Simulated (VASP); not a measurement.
# Ga (I4/mmm) in VASP: notebook

Runs on Ga. Level: PBE. Tasks: electric field gradients.

All numbers are computed with VASP 6.6.1; they aren't measurements. Logs are shortened: lines on timing, memory, paths and dates and some standing lists are left out, and cuts for length are marked.

## Step 1: The cell of the first run

The structure is tetragonal, space group I4/mmm (No. 139). Conventional cell: a = 2.827 Å, b = 2.827 Å, c = 4.488 Å, α = 90.00°, β = 90.00°, γ = 90.00°. Ga (site symmetry 4/mmm) has 12 Ga at 2.83 to 3.00 Å within 3.7 Å.

## Step 2: Electric field gradients, PBE (17.93 Å³/atom)

Input file INCAR:

```
SYSTEM = Ga
PREC     = Accurate       ! precision mode
ENCUT    = 400            ! plane-wave cutoff, eV
EDIFF    = 1E-8           ! SCF threshold, eV
ISMEAR   = -1             ! smearing method
SIGMA    = 0.05           ! smearing width, eV
LREAL    = .False.        ! projectors in reciprocal space
LASPH    = .True.         ! aspherical terms in the spheres
NELM     = 120            ! most SCF steps
ALGO     = Normal         ! electronic algorithm
ISIF     = 2              ! what is computed and relaxed
LWAVE    = .False.        ! write WAVECAR
LCHARG   = .False.        ! write CHGCAR
GGA      = PE             ! functional
LEFG     = .True.       
ISYM     = 0            
NBANDS   = 12             ! bands
GGA_COMPAT= .False.
```

Input file KPOINTS:

```
regular mesh
0
Gamma
  14 14 16
  0 0 0
```

Input file POSCAR:

```
Ga
1.0
   -1.4132982842      1.4132982842      2.2437620196
    1.4132982842     -1.4132982842      2.2437620196
    1.4132982842      1.4132982842     -2.2437620196
Ga
1
Direct
    0.0000000000      0.0000000000      0.0000000000
```

Potentials or basis: VASP PAW PBE potentials, release 64 (Ga_d).

Command:

```console
> cat potpaw_PBE.64/Ga_d/POTCAR > POTCAR
> mpirun -np 1 vasp_std > vasp.out
```

OUTCAR:

```text
SYSTEM = Ga
   PREC = Accurate
   ENCUT = 400
   EDIFF = 1E-8
   ISMEAR = -1
   LREAL = .False.
   LASPH = .True.
   NELM = 120
   ISIF = 2
   GGA = PE
   ISYM = 0

 ion  position               nearest neighbor table
   1  0.000  0.000  0.000-

IMPORTANT INFORMATION: All symmetrisations will be switched off!
NOSYMM: (Re-)initialisation of all symmetry stuff for point group C_1.

----------------------------------------------------------------------------------------

                                     Primitive cell

  volume of cell :      17.9269

  direct lattice vectors                    reciprocal lattice vectors
    -1.413298284  1.413298284  2.243762020     0.000000000  0.353782358  0.222840032
     1.413298284 -1.413298284  2.243762020     0.353782358  0.000000000  0.222840032
     1.413298284  1.413298284 -2.243762020     0.353782358  0.353782358  0.000000000

  length of vectors
     3.004878048  3.004878048  3.004878048     0.418114383  0.418114383  0.500323809

  position of ions in fractional coordinates (direct lattice)
     0.000000000  0.000000000  0.000000000

  ion indices of the primitive-cell ions
   primitive index   ion index
                 1           1

----------------------------------------------------------------------------------------

 KPOINTS: regular mesh

Automatic generation of k-mesh.
 Grid dimensions read from file:
 generate k-points for:   14   14   16

 Generating k-lattice:

  Cartesian coordinates                     Fractional coordinates (reciprocal lattice)
     0.000000000  0.025270168  0.015917145     0.071428571  0.000000000 -0.000000000
     0.025270168  0.000000000  0.015917145     0.000000000  0.071428571 -0.000000000
     0.022111397  0.022111397  0.000000000     0.000000000  0.000000000  0.062500000

  Length of vectors
     0.029865313  0.029865313  0.031270238

  Shift w.r.t. Gamma in fractional coordinates (k-lattice)
     0.000000000  0.000000000  0.000000000

 -----------------------------------------------------------------------------
|                                                                             |
|           W    W    AA    RRRRR   N    N  II  N    N   GGGG   !!!           |
|           W    W   A  A   R    R  NN   N  II  NN   N  G    G  !!!           |
|           W    W  A    A  R    R  N N  N  II  N N  N  G       !!!           |
|           W WW W  AAAAAA  RRRRR   N  N N  II  N  N N  G  GGG   !            |
|           WW  WW  A    A  R   R   N   NN  II  N   NN  G    G                |
|           W    W  A    A  R    R  N    N  II  N    N   GGGG   !!!           |
|                                                                             |
|     Your reciprocal lattice and k-lattice belong to different lattice       |
|     classes:                                                                |
|                                                                             |
|        The reciprocal lattice is body-centered tetragonal,                  |
|        whereas your k-lattice is base-centered monoclinic.                  |
|                                                                             |
|     Results are often still useful ...                                      |
|                                                                             |
 -----------------------------------------------------------------------------

 WARNING: IBZKPT: internal override: KBLOWUP is changed to .FALSE.
      ... skipping the blow-up phase ...

 Subroutine IBZKPT returns following result:
 ===========================================

 Found   1572 irreducible k-points:

 Following reciprocal coordinates:
            Coordinates               Weight
  0.000000  0.000000  0.000000      1.000000
  0.071429 -0.000000 -0.000000      2.000000
  0.142857  0.000000 -0.000000      2.000000
  0.214286  0.000000 -0.000000      2.000000
  0.285714  0.000000 -0.000000      2.000000
  0.357143  0.000000 -0.000000      2.000000
[... 16 lines left out ...]
  0.000000  0.142857 -0.000000      2.000000
  0.071429  0.142857 -0.000000      2.000000
 [... further k-points ...]
   k-points           NKPTS =   1572   k-points in BZ     NKDIM =   1572   number of bands    NBANDS=     12
   number of dos      NEDOS =    301   number of ions     NIONS =      1
   total plane-waves  NPLWV =   8000
   dimension x,y,z NGX =    20 NGY =   20 NGZ =   20
   dimension x,y,z NGXF=    40 NGYF=   40 NGZF=   40
   ions per type =               1
   NGX,Y,Z   is equivalent  to a cutoff of  11.07, 11.07, 11.07 a.u.
   NGXF,Y,Z  is equivalent  to a cutoff of  22.13, 22.13, 22.13 a.u.
 SYSTEM =  Ga
   PREC   = accura    normal or accurate (medium, high low for compatibility)
   ISTART =      0    job   : 0-new  1-cont  2-samecut
   ICHARG =      2    charge: 1-file 2-atom 10-const
   ISPIN  =      1    spin polarized calculation?
   LNONCOLLINEAR =      F non collinear calculations
   LSORBIT =      F    spin-orbit coupling
   LASPH  =      T    aspherical Exc in radial PAW
   ENCUT  =  400.0 eV  29.40 Ry    5.42 a.u.   4.90  4.90  4.90*2*pi/ulx,y,z
   NELM   =    120;   NELMIN=  2; NELMDL= -5     # of ELM steps
   EDIFF  = 0.1E-07   stopping-criterion for ELM
   LREAL  =      F    real-space projection
   EDIFFG = 0.1E-06   stopping-criterion for IOM
   NSW    =      0    number of steps for IOM
   IBRION =     -1    ionic relax: 0-MD 1-quasi-New 2-CG
   NFREE  =      0    steps in history (QN), initial steepest desc. (CG)
   ISIF   =      2    stress and relaxation
   ISYM   =      0    0-nonsym 1-usesym 2-fastsym
   POTIM  = 0.5000    time-step for ionic-motion
   TEBEG  =    0.0;   TEEND  =   0.0 temperature during run
   PSTRESS=    0.0 pullay stress
   NELECT =      13.0000    total number of electrons
   NUPDOWN=      -1.0000    fix difference up-down
   EMIN   =  10.00;   EMAX   =-10.00  energy-range for DOS
   EFERMI =   0.00;   METHOD = LEGACY
   ISMEAR =    -1;   SIGMA  =   0.05  broadening in eV -4-tet -1-fermi 0-gaus
   EFERMI_NEDOS =   21; number of points for ismear=-14 and -15
   IALGO  =     38    algorithm
   IMIX   =      4    mixing-type and parameters
     AMIX     =   0.40;   BMIX     =  1.00
     AMIX_MAG =   1.60;   BMIX_MAG =  1.00
  volume/ion in A,a.u.               =      17.93       120.98
  Fermi-wavevector in a.u.,A,eV,Ry     =   1.470803  2.779414 29.432954  2.163261
  Thomas-Fermi vector in A             =   2.586016
   LORBIT       =      0    0 simple, 1 ext, 2 COOP (PROOUT), +10 PAW based schemes
   GGA     = PE    functional components
   LHFCALC =     F    Hartree Fock is set to
   AEXX    =    0.0000 exact exchange contribution
   IVDW    =     0    specifies the selected vdW correction
   LEPSILON=     F    determine dielectric tensor
   LRPA    =     F    only Hartree local field effects (RPA)
 non-spin polarized calculation
  energy-cutoff  :      400.00
  volume of cell :       17.93
 maximum number of plane-waves:       344
   NGX =  9   NGY =  9   NGZ =  9

 number of electron      13.0000017 magnetization

 Free energy of the ion-electron system (eV)
  ---------------------------------------------------
  ext. energy  EPLUGINS =         0.00000000
  ---------------------------------------------------
  free energy    TOTEN  =        -2.87949832 eV

  energy without entropy =       -2.87675417  energy(sigma->0) =       -2.87812625

 E-fermi :   6.0626     XC(G=0): -11.2757

 val. band max:        6.0372694160   @ k =   0.0714  -0.3571   0.3125
 cond. band min:       6.0775443381   @ k =   0.3571  -0.0714   0.3750
 fundamental gap:      0.0402749220
 Fermi energy:         6.0626022556

 k-point     1 :       0.0000    0.0000    0.0000
  band No.  band energies     occupation
      1      -8.9980      2.00000
      2      -8.8718      2.00000
      3      -8.8718      2.00000
      4      -8.8505      2.00000
      5      -8.7167      2.00000
      6      -5.4022      2.00000
      7      18.8420      0.00000
      8      18.8420      0.00000
      9      18.8714      0.00000
     10      22.3224      0.00000
     11      22.3510      0.00000
     12      22.9675      0.00000

 k-point     2 :       0.0714   -0.0000   -0.0000
  band No.  band energies     occupation
      1      -8.9908      2.00000
      2      -8.8746      2.00000
      3      -8.8659      2.00000
      4      -8.8480      2.00000
      5      -8.7205      2.00000
      6      -5.2654      2.00000
      7      17.1864      0.00000
      8      18.4062      0.00000
      9      18.6744      0.00000
     10      21.3557      0.00000
     11      22.8971      0.00000
     12      23.3655      0.00000

 k-point     3 :       0.1429    0.0000   -0.0000
  band No.  band energies     occupation
      1      -8.9757      2.00000
      2      -8.8873      2.00000
      3      -8.8508      2.00000
      4      -8.8320      2.00000
      5      -8.7290      2.00000
      6      -4.8521      2.00000
      7      14.2570      0.00000
      8      17.4864      0.00000
      9      18.3277      0.00000
     10      20.9346      0.00000
     11      22.2572      0.00000
     12      24.3673      0.00000
[... 286 lines left out ...]
 k-point    23 :       0.0000    0.1429   -0.0000
  band No.  band energies     occupation
      1      -8.9757      2.00000
      2      -8.8873      2.00000
      3      -8.8508      2.00000
      4      -8.8320      2.00000
      5      -8.7290      2.00000
      6      -4.8521      2.00000
      7      14.2570      0.00000
      8      17.4864      0.00000
      9      18.3277      0.00000
     10      20.9346      0.00000
     11      22.2572      0.00000
     12      24.3673      0.00000

 k-point    24 :       0.0714    0.1429   -0.0000
  band No.  band energies     occupation
      1      -8.9733      2.00000
      2      -8.8834      2.00000
      3      -8.8523      2.00000
      4      -8.8232      2.00000
      5      -8.7275      2.00000
      6      -4.5559      2.00000
      7      13.5086      0.00000
      8      15.8599      0.00000
      9      17.9952      0.00000
     10      21.1181      0.00000
     11      21.7888      0.00000
     12      23.9514      0.00000

 [... further k-points ...]
[... 5 lines left out ...]
  --------------------------------------------------------------------------------------
  -------------------------------------------------------------------------------------
  Total        0.3118050      0.3118051      0.2507380     -0.0118967      0.0105449      0.0105449
  in kB       27.8669375     27.8669400     22.4091977     -1.0632453      0.9424284      0.9424289
  external PRESSURE =      26.0476917 kB  Pullay stress =       0.0000000 kB

 VOLUME and BASIS-vectors are now :
 -----------------------------------------------------------------------------
  energy-cutoff  :      400.00
  volume of cell :       17.93
      direct lattice vectors                 reciprocal lattice vectors
    -1.413298284  1.413298284  2.243762020     0.000000000  0.353782358  0.222840032
     1.413298284 -1.413298284  2.243762020     0.353782358  0.000000000  0.222840032
     1.413298284  1.413298284 -2.243762020     0.353782358  0.353782358  0.000000000

 POSITION                                       TOTAL-FORCE (eV/Angst)
 -----------------------------------------------------------------------------------
      0.00000      0.00000      0.00000        -0.000000      0.000000     -0.000000
 -----------------------------------------------------------------------------------
    total drift:                               -0.000000      0.000000     -0.000000

  FREE ENERGIE OF THE ION-ELECTRON SYSTEM (eV)
  ---------------------------------------------------
  free  energy   TOTEN  =        -2.8794983250 eV

  energy  without entropy=       -2.8767541740  energy(sigma->0) =       -2.87812625

 Electric field gradients (V/A^2)
---------------------------------------------------------------------
 ion       V_xx      V_yy      V_zz      V_xy      V_xz      V_yz
---------------------------------------------------------------------
   1      -9.835    -9.835    19.671     0.222     0.234     0.234
---------------------------------------------------------------------

 Electric field gradients after diagonalization (V/A^2)
 (convention: |V_zz| > |V_xx| > |V_yy|)
----------------------------------------------------------------------
 ion       V_xx      V_yy      V_zz     asymmetry (V_yy - V_xx)/ V_zz
----------------------------------------------------------------------
   1     -10.058    -9.617    19.674       0.022
----------------------------------------------------------------------

           NMR quadrupolar parameters

 Cq : quadrupolar parameter    Cq=e*Q*V_zz/h
 eta: asymmetry parameters     (V_yy - V_xx)/ V_zz
 Q  : nuclear electric quadrupole moment in mb (millibarn)
----------------------------------------------------------------------
 ion       Cq(MHz)       eta       Q (mb)
----------------------------------------------------------------------
   1       0.048       0.022       1.000
----------------------------------------------------------------------
```

It took 3.9 min on 1 thread of Oxide Virtual Turin-like, shared host; peak memory 0.29 GiB.

Results:

| Item | Value |
| --- | --- |
| Free energy | -2.8795 eV |
| Pressure | 2.6 GPa |
| Band gap on the k mesh | zero (an odd number of electrons rules out a gap without spin polarisation) |
| Largest electric field gradient by atom | Ga +19.7 V/Å² |

Levels at points of the mesh, in eV from the Fermi level:
| k point | band 2 | band 3 | band 4 | band 5 | band 6 | band 7 | band 8 | band 9 | band 10 | band 11 |
| --- | --- | --- | --- | --- | --- | --- | --- | --- | --- | --- |
| (0.00, 0.00, 0.00) | -14.93 | -14.93 | -14.91 | -14.78 | -11.46 | 12.78 | 12.78 | 12.81 | 16.26 | 16.29 |
| (0.50, 0.00, 0.00) | -15.03 | -14.92 | -14.75 | -14.71 | -4.97 | -4.21 | 8.60 | 11.71 | 12.69 | 15.51 |
| (0.00, 0.50, 0.00) | -15.03 | -14.92 | -14.75 | -14.71 | -4.97 | -4.21 | 8.60 | 11.71 | 12.69 | 15.51 |
| (0.50, 0.50, 0.00) | -15.11 | -14.74 | -14.74 | -14.64 | -2.22 | -1.40 | 4.08 | 4.99 | 8.10 | 8.15 |
| (0.00, 0.00, 0.50) | -15.11 | -14.74 | -14.74 | -14.64 | -2.22 | -1.40 | 4.08 | 4.99 | 8.10 | 8.15 |
| (0.50, 0.00, 0.50) | -15.03 | -14.92 | -14.74 | -14.71 | -4.97 | -4.21 | 8.60 | 11.71 | 12.69 | 15.51 |
| (0.00, 0.50, 0.50) | -15.03 | -14.92 | -14.74 | -14.71 | -4.97 | -4.21 | 8.60 | 11.71 | 12.69 | 15.51 |
| (0.50, 0.50, 0.50) | -15.12 | -14.72 | -14.71 | -14.71 | -3.86 | -3.61 | 6.46 | 6.46 | 9.69 | 10.46 |

Electric field gradients, principal values (V/Å²):
```
atom   least   middle  greatest (by size)
1 Ga  -9.617  -10.058              19.674
```

Caveat: without QUAD_EFG the Cq values of the log hold for a quadrupole moment of 1 mb, not for the nuclei.

(Continued in part 2 of 2.)

The gap in the log of VASP goes by the Fermi energy; the results here count the filled bands.